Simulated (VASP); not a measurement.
Wanted: the native input for a VASP 6.6.1 run.

| Quantity | Value |
| --- | --- |
| Task | single point |
| Functional | HSE06 |
| Potentials or basis | VASP PAW PBE potentials, release 64 (Sr_sv, O) |
| Cutoff | 520 eV |
| k mesh | 6 × 6 × 2 |
| Occupations | gaussian, width 0.01 eV |
| Spin | no spin polarisation |
| Dipole correction | no |
| Grid for exact exchange (PRECFOCK) | Normal |
| Further INCAR settings | ALGO = Normal; EDIFF = 1e-07; NBANDS = 24 |
| Share of exact exchange | 0.25 |
| Screening parameter | 0.2079 1/Å |

Crystal: SrO.

```
CELL_PARAMETERS angstrom
4.27002 0.00000 0.00000
-2.13501 3.69795 0.00000
0.00000 0.00000 5.14447
ATOMIC_POSITIONS crystal
Sr 0.33333 0.66667 0.93750
Sr 0.66667 0.33333 0.43750
O 0.33333 0.66667 0.43750
O 0.66667 0.33333 0.93750
```

These files were run (other wordings do the same):

POSCAR

```
SrO
1.0
    4.2700192687      0.0000000000      0.0000000000
   -2.1350096344      3.6979451613      0.0000000000
    0.0000000000      0.0000000000      5.1444717958
Sr O
2 2
Direct
    0.3333333333      0.6666666667      0.9375000000
    0.6666666667      0.3333333333      0.4375000000
    0.3333333333      0.6666666667      0.4375000000
    0.6666666667      0.3333333333      0.9375000000
```

INCAR.step1

```
ALGO     = Normal         # electronic algorithm
EDIFF    = 1E-5           # SCF threshold, eV
ENCUT    = 520            # plane-wave cutoff, eV
GGA      = PE             # functional
ISIF     = 2              # what is computed and relaxed
ISMEAR   = 0              # smearing method
LASPH    = T              # aspherical terms in the spheres
LREAL    = F              # projectors in reciprocal space
LWAVE    = T              # write WAVECAR
NBANDS   = 24             # bands
NELM     = 80             # most SCF steps
PREC     = Accurate       # precision mode
SIGMA    = 0.01           # smearing width, eV
```

INCAR.step2

```
ALGO     = Normal         # electronic algorithm
EDIFF    = 1E-7           # SCF threshold, eV
ENCUT    = 520            # plane-wave cutoff, eV
GGA      = PE             # functional
HFSCREEN = 0.2079         # screening, 1/A
ISIF     = 2              # what is computed and relaxed
ISMEAR   = 0              # smearing method
ISTART   = 1            
LASPH    = T              # aspherical terms in the spheres
LCHARG   = T              # write CHGCAR
LELF     = T              # ELF
LHFCALC  = T              # exact exchange
LREAL    = F              # projectors in reciprocal space
LVHAR    = T            
LWAVE    = F              # write WAVECAR
NBANDS   = 24             # bands
NELM     = 80             # most SCF steps
PREC     = Accurate       # precision mode
PRECFOCK = Normal       
SIGMA    = 0.01           # smearing width, eV
```

KPOINTS

```
k-points
0
Gamma
  6 6 2
```

Potentials or basis: VASP PAW PBE potentials, release 64 (Sr_sv, O).

Command:

```console
$ cat potpaw_PBE.64/Sr_sv/POTCAR potpaw_PBE.64/O/POTCAR > POTCAR
$ cp INCAR.step1 INCAR
$ mpirun -np 1 vasp_std > vasp.out
$ cp INCAR.step2 INCAR
$ mpirun -np 1 vasp_std > vasp.out
```

It gave:

```json
{
  "Pressure": "0.4 GPa",
  "Band gap on the k mesh": "3.99 eV"
}
```

Caveat: the k points lie up to 0.61 Å⁻¹ apart; the PAW data sets were made with another functional, which shifts forces and pressure a little.

It took 32 min on 1 thread of AMD EPYC 9R45 96-Core Processor (Zen 5) (shared host), peak memory 0.31 GiB.
